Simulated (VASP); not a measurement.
# Na (Im-3m) in VASP: relaxation of cell and atoms with r2SCAN

Aim: the relaxation of cell and atoms of Na with r2SCAN.

Everything below comes from runs of VASP 6.6.1. Logs are shortened: lines on timing, memory, paths and dates and some standing lists are left out, and cuts for length are marked.

## Step 1: The cell of the first run

It takes space group Im-3m (No. 229, cubic). Conventional cell: a = 4.280 Å, b = 4.280 Å, c = 4.280 Å, α = 90.00°, β = 90.00°, γ = 90.00°. Within 4.9 Å of Na (site symmetry m-3m) lie 14 Na at 3.71 to 4.28 Å.

## Step 2: Relaxation of cell and atoms, r2SCAN

File POSCAR:

```
Na
1.0
    4.2800000000      0.0000000000      0.0000000000
    0.0000000000      4.2800000000      0.0000000000
    0.0000000000      0.0000000000      4.2800000000
Na
2
Direct
    0.0000000000      0.0000000000      0.0000000000
    0.5000000000      0.5000000000      0.5000000000
```

File INCAR.step1:

```
  PREC = Accurate
  ENCUT = 600
  ISMEAR = -1
  SIGMA = 0.05
  LREAL = F
  LASPH = T
  NELM = 100
  GGA = PE
  ALGO = Normal
  EDIFF = 1E-4
  LWAVE = T
  LCHARG = F
```

File INCAR.step2:

```
  PREC = Accurate
  ENCUT = 600
  EDIFF = 1E-6
  ISMEAR = -1
  SIGMA = 0.05
  LREAL = F
  LASPH = T
  NELM = 100
  ALGO = Normal
  ISIF = 3
  LWAVE = F
  LCHARG = F
  METAGGA = R2SCAN
  LMIXTAU = T
  IBRION = 2
  NSW = 80
  EDIFFG = -0.03
  ISTART = 1
```

File KPOINTS:

```
Automatic mesh
0
Gamma
  10 10 10
```

Potentials or basis: VASP PAW PBE potentials, release 64 (Na_pv).

The run is started by

```
$ cat potpaw_PBE.64/Na_pv/POTCAR > POTCAR
$ cp INCAR.step1 INCAR
$ mpirun -np 1 vasp_std > vasp.out
$ cp INCAR.step2 INCAR
$ mpirun -np 1 vasp_std > vasp.out
```

OUTCAR:

```text
PREC = Accurate
   ENCUT = 600
   EDIFF = 1E-6
   ISMEAR = -1
   LREAL = F
   LASPH = T
   NELM = 100
   ISIF = 3
   METAGGA = R2SCAN
   IBRION = 2
   NSW = 80
   EDIFFG = -0.03
   ISTART = 1

 ion  position               nearest neighbor table
   1  0.000  0.000  0.000-
   2  0.500  0.500  0.500-

  LATTYP: Found a simple cubic cell.
 ALAT       =     4.2800000000

  Lattice vectors:

 A1 = (   4.2800000000,   0.0000000000,   0.0000000000)
 A2 = (   0.0000000000,   4.2800000000,   0.0000000000)
 A3 = (   0.0000000000,   0.0000000000,   4.2800000000)

Analysis of symmetry for initial positions (statically):
=====================================================================
 Subroutine PRICEL returns following result:

  LATTYP: Found a body centered cubic cell.
 ALAT       =     4.2800000000

  Lattice vectors:

 A1 = (   2.1400000000,   2.1400000000,  -2.1400000000)
 A2 = (  -2.1400000000,   2.1400000000,   2.1400000000)
 A3 = (   2.1400000000,  -2.1400000000,   2.1400000000)

   2 primitive cells build up your supercell.

 Routine SETGRP: Setting up the symmetry group for a
 simple cubic supercell.

 Subroutine GETGRP returns: Found 48 space group operations
 (whereof 48 operations were pure point group operations)
 out of a pool of 48 trial point group operations.

The static configuration has the point symmetry O_h .

Analysis of symmetry for dynamics (positions and initial velocities):
=====================================================================
 Subroutine PRICEL returns following result:

  LATTYP: Found a body centered cubic cell.
 ALAT       =     4.2800000000

  Lattice vectors:

 A1 = (   2.1400000000,   2.1400000000,  -2.1400000000)
 A2 = (  -2.1400000000,   2.1400000000,   2.1400000000)
 A3 = (   2.1400000000,  -2.1400000000,   2.1400000000)

   2 primitive cells build up your supercell.

 Routine SETGRP: Setting up the symmetry group for a
 simple cubic supercell.

 Subroutine GETGRP returns: Found 48 space group operations
 (whereof 48 operations were pure point group operations)
 out of a pool of 48 trial point group operations.

The dynamic configuration has the point symmetry O_h .

 Subroutine INISYM returns: Found 48 space group operations
 (whereof 48 operations are pure point group operations),
 and found     2 'primitive' translations

----------------------------------------------------------------------------------------

                                     Primitive cell

  volume of cell :      39.2014

  direct lattice vectors                    reciprocal lattice vectors
     2.140000000  2.140000000 -2.140000000     0.233644860  0.233644860  0.000000000
    -2.140000000  2.140000000  2.140000000    -0.000000000  0.233644860  0.233644860
     2.140000000 -2.140000000  2.140000000     0.233644860  0.000000000  0.233644860

  length of vectors
     3.706588728  3.706588728  3.706588728     0.330423730  0.330423730  0.330423730

  position of ions in fractional coordinates (direct lattice)
     0.000000000  0.000000000  0.000000000

  ion indices of the primitive-cell ions
   primitive index   ion index
                 1           1

----------------------------------------------------------------------------------------

 KPOINTS: Automatic mesh

Automatic generation of k-mesh.
 Grid dimensions read from file:
 generate k-points for:   10   10   10

 Generating k-lattice:

  Cartesian coordinates                     Fractional coordinates (reciprocal lattice)
     0.023364486  0.000000000  0.000000000     0.100000000  0.000000000  0.000000000
     0.000000000  0.023364486  0.000000000     0.000000000  0.100000000  0.000000000
     0.000000000  0.000000000  0.023364486     0.000000000  0.000000000  0.100000000

  Length of vectors
     0.023364486  0.023364486  0.023364486

  Shift w.r.t. Gamma in fractional coordinates (k-lattice)
     0.000000000  0.000000000  0.000000000

 Subroutine IBZKPT returns following result:
 ===========================================

 Found     56 irreducible k-points:

 Following reciprocal coordinates:
            Coordinates               Weight
  0.000000  0.000000  0.000000      1.000000
  0.100000  0.000000  0.000000      6.000000
  0.200000  0.000000  0.000000      6.000000
  0.300000  0.000000  0.000000      6.000000
  0.400000  0.000000  0.000000      6.000000
  0.500000  0.000000  0.000000      3.000000
[... 16 lines left out ...]
  0.200000  0.100000  0.100000     24.000000
  0.300000  0.100000  0.100000     24.000000
 [... further k-points ...]
   k-points           NKPTS =     56   k-points in BZ     NKDIM =     56   number of bands    NBANDS=     11
   number of dos      NEDOS =    301   number of ions     NIONS =      2
   total plane-waves  NPLWV =  46656
   dimension x,y,z NGX =    36 NGY =   36 NGZ =   36
   dimension x,y,z NGXF=    72 NGYF=   72 NGZF=   72
   ions per type =               2
   NGX,Y,Z   is equivalent  to a cutoff of  13.98, 13.98, 13.98 a.u.
   NGXF,Y,Z  is equivalent  to a cutoff of  27.97, 27.97, 27.97 a.u.
 SYSTEM =  unknown system
   PREC   = accura    normal or accurate (medium, high low for compatibility)
   ISTART =      1    job   : 0-new  1-cont  2-samecut
   ICHARG =      0    charge: 1-file 2-atom 10-const
   ISPIN  =      1    spin polarized calculation?
   LNONCOLLINEAR =      F non collinear calculations
   LSORBIT =      F    spin-orbit coupling
   LASPH  =      T    aspherical Exc in radial PAW
   ENCUT  =  600.0 eV  44.10 Ry    6.64 a.u.   8.55  8.55  8.55*2*pi/ulx,y,z
   NELM   =    100;   NELMIN=  2; NELMDL=  0     # of ELM steps
   EDIFF  = 0.1E-05   stopping-criterion for ELM
   LREAL  =      F    real-space projection
   EDIFFG = -.3E-01   stopping-criterion for IOM
   NSW    =     80    number of steps for IOM
   IBRION =      2    ionic relax: 0-MD 1-quasi-New 2-CG
   NFREE  =      1    steps in history (QN), initial steepest desc. (CG)
   ISIF   =      3    stress and relaxation
   ISYM   =      2    0-nonsym 1-usesym 2-fastsym
   POTIM  = 0.5000    time-step for ionic-motion
   TEBEG  =    0.0;   TEEND  =   0.0 temperature during run
   PSTRESS=    0.0 pullay stress
   NELECT =      14.0000    total number of electrons
   NUPDOWN=      -1.0000    fix difference up-down
   EMIN   =  10.00;   EMAX   =-10.00  energy-range for DOS
   EFERMI =   0.00;   METHOD = LEGACY
   ISMEAR =    -1;   SIGMA  =   0.05  broadening in eV -4-tet -1-fermi 0-gaus
   EFERMI_NEDOS =   21; number of points for ismear=-14 and -15
   IALGO  =     38    algorithm
   IMIX   =      4    mixing-type and parameters
     AMIX     =   0.40;   BMIX     =  1.00
     AMIX_MAG =   1.60;   BMIX_MAG =  1.00
  volume/ion in A,a.u.               =      39.20       264.54
  Fermi-wavevector in a.u.,A,eV,Ry     =   0.921879  1.742098 11.563050  0.849860
  Thomas-Fermi vector in A             =   2.047344
   LORBIT       =      0    0 simple, 1 ext, 2 COOP (PROOUT), +10 PAW based schemes
   METAGGA = R2SCAN    functional components
   LHFCALC =     F    Hartree Fock is set to
   AEXX    =    0.0000 exact exchange contribution
   IVDW    =     0    specifies the selected vdW correction
   LEPSILON=     F    determine dielectric tensor
   LRPA    =     F    only Hartree local field effects (RPA)
 conjugate gradient relaxation of ions
 non-spin polarized calculation
  energy-cutoff  :      600.00
  volume of cell :       78.40
 maximum number of plane-waves:      2642
 NGX is ok and might be reduce to    36

--------------------------------------- Ionic step        1  -------------------------------------------

 number of electron      13.9999991 magnetization

 Free energy of the ion-electron system (eV)
  ---------------------------------------------------
  ext. energy  EPLUGINS =         0.00000000
  ---------------------------------------------------
  free energy    TOTEN  =        -7.10621729 eV

  energy without entropy =       -7.09928230  energy(sigma->0) =       -7.10274980

------------------------ aborting loop because EDIFF is reached ----------------------------------------

  FORCE on cell =-STRESS in cart. coord.  units (eV):
  Direction    XX          YY          ZZ          XY          YZ          ZX
  --------------------------------------------------------------------------------------
  -------------------------------------------------------------------------------------
  Total       -0.1594676     -0.1594676     -0.1594676     -0.0000000      0.0000000     -0.0000000
  in kB       -3.2587552     -3.2587552     -3.2587552     -0.0000000      0.0000000     -0.0000000
  external PRESSURE =      -3.2587552 kB  Pullay stress =       0.0000000 kB
[... 57 lines left out ...]
  energy  without entropy=       -7.1012038197  energy(sigma->0) =       -7.10464851

--------------------------------------- Ionic step        3  -------------------------------------------

 number of electron      13.9999988 magnetization

 Free energy of the ion-electron system (eV)
  ---------------------------------------------------
  ext. energy  EPLUGINS =         0.00000000
  ---------------------------------------------------
  free energy    TOTEN  =        -7.11224281 eV

  energy without entropy =       -7.10548832  energy(sigma->0) =       -7.10886557

 E-fermi :   0.3324     XC(G=0):  -6.8910

 val. band max:        0.2945945637   @ k =   0.4000   0.1000   0.1000
 cond. band min:       0.4658722671   @ k =   0.4000   0.2000   0.0000
 fundamental gap:      0.1712777034
 Fermi energy:         0.3323572441

 k-point     1 :       0.0000    0.0000    0.0000
  band No.  band energies     occupation
      1     -25.7244      2.00000
      2     -25.7244      2.00000
      3     -25.7244      2.00000
      4     -25.6992      2.00000
      5     -25.6992      2.00000
      6     -25.6992      2.00000
      7      -3.1467      2.00000
      8       5.0092      0.00000
      9       5.0092      0.00000
     10       5.5916      0.00000
     11       5.5916      0.00000
[... 309 lines left out ...]
 k-point    24 :       0.3000    0.1000    0.1000
  band No.  band energies     occupation
      1     -25.7260      2.00000
      2     -25.7196      2.00000
      3     -25.7136      2.00000
      4     -25.7135      2.00000
      5     -25.7043      2.00000
      6     -25.7014      2.00000
      7      -2.1267      2.00000
      8       1.4140      0.00000
      9       4.5081      0.00000
     10       5.4946      0.00000
     11       7.9248      0.00000

 [... further k-points ...]

------------------------ aborting loop because EDIFF is reached ----------------------------------------

  FORCE on cell =-STRESS in cart. coord.  units (eV):
  Direction    XX          YY          ZZ          XY          YZ          ZX
  --------------------------------------------------------------------------------------
  -------------------------------------------------------------------------------------
  Total       -0.0442629     -0.0442629     -0.0442629     -0.0000000      0.0000000     -0.0000000
  in kB       -0.9475914     -0.9475914     -0.9475914     -0.0000000      0.0000000     -0.0000000
  external PRESSURE =      -0.9475914 kB  Pullay stress =       0.0000000 kB
[... 17 lines left out ...]
  FREE ENERGIE OF THE ION-ELECTRON SYSTEM (eV)
  ---------------------------------------------------
  free  energy   TOTEN  =        -7.1122428087 eV

  energy  without entropy=       -7.1054883236  energy(sigma->0) =       -7.10886557

 reached required accuracy - stopping structural energy minimisation
```

Wall time 2.6 min (1 thread of Intel Xeon 6975P-C (Granite Rapids), shared host); peak memory 0.24 GiB.

Results:

* Free energy: -7.1122 eV
* Relaxed volume: 37.42 Å³/atom
* Relaxed cell: a = 4.214 Å, b = 4.214 Å, c = 4.214 Å, α = 90.00°, β = 90.00°, γ = 90.00°
* Space group after relaxing (to 0.1 Å): Im-3m (No. 229)
* Energy gained by relaxing: 3.0 meV/atom
* Ionic steps: 3
* Pressure after relaxing: -0.1 GPa
* Band gap on the k mesh: zero (bands 7 and 8 overlap by 4.01 eV)

Step by step:
```tsv
step	energy change (eV)	largest force (eV/Å)	pressure (GPa)	volume (Å³)
1	0.0000	0.0000	-0.33	78.40
2	-0.0019	0.0000	-0.27	77.50
3	-0.0060	0.0000	-0.09	74.84
```

Final structure:
```xyz
2
Lattice="4.2141 0.0000 0.0000 0.0000 4.2141 0.0000 0.0000 0.0000 4.2141" Properties=species:S:1:pos:R:3 pbc="T T T"
Na    0.0000    0.0000    0.0000
Na    2.1071    2.1071    2.1071
```

Caveat: the PAW data sets were made with another functional, which shifts forces and pressure a little.

The gap in the log of VASP goes by the Fermi energy; the results here count the filled bands.